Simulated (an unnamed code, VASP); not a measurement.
InP: VASP beside the unnamed code

The input INCAR:

```
  PREC = Accurate
  ENCUT = 520
  EDIFF = 1E-6
  ISMEAR = 0
  SIGMA = 0.05
  LREAL = False
  LASPH = True
  NELM = 80
  ALGO = Normal
  ISIF = 2
  LWAVE = False
  LCHARG = False
  GGA = PE
  NBANDS = 16
```

The input KPOINTS:

```
regular mesh
0
Gamma
  6 6 6
```

Contents of POSCAR:

```
InP
1.0
    0.0000000000      2.7688340000      2.7688340000
    2.7688340000      0.0000000000      2.7688340000
    2.7688340000      2.7688340000      0.0000000000
In P
1 1
Direct
    0.0000000000      0.0000000000      0.0000000000
    0.5000000000      0.5000000000      0.5000000000
```

Input for the unnamed code:

```yaml
crystal:
  lattice:
    - [0.0, 2.768834, 2.768834]
    - [2.768834, 0.0, 2.768834]
    - [2.768834, 2.768834, 0.0]
  atoms:
    - { symbol: In, position: [0.0, 0.0, 0.0] }
    - { symbol: P, position: [0.5, 0.5, 0.5] }
basis:
  ecutwfc: 420
  ecutrho_ratio: 4
kpoints:
  mp_grid: { grid: [6, 6, 6] }
hamiltonian:
  xc: pbe
scf:
  occupations: { method: gaussian, width: 0.05 }
output:
  forces: true
  stress: true
  eigenvalues: true
```

Alike in both runs: task single point; functional PBE; k mesh 6 × 6 × 6; occupations gaussian, width 0.05 eV; no spin polarisation.

|  | VASP | unnamed code |
| --- | --- | --- |
| version | VASP 6.6.1 | unnamed code |
| potentials or method | VASP PAW PBE potentials, release 64 (In_d, P) | scalar-relativistic, plane waves, PAW |
| plane-wave cutoff (eV) | 520 | 420 |
| valence electrons in the cell | 18 | 18 |

|  | VASP | unnamed code | unnamed code less VASP |
| --- | --- | --- | --- |
| gap on the k mesh at the Fermi level (eV) | none | none | - |
| pressure (GPa) | 0.2 | 0.3 | +0.03 |

A gap of «none» marks a metal or a gap that the smearing closes.

How long it took:

- unnamed code: 1.4 s of wall time on 1 thread of an Intel Xeon at 2.7 GHz, started by `dft run input.yaml --threads 1 --pin off --max-ram 2560MiB --backend cpu --events-out ev --progress --plain --runs-dir out`.

Each run was timed once on a shared host, so it is rough. A run may also have computed things that aren't shown. The unnamed code was a development build.
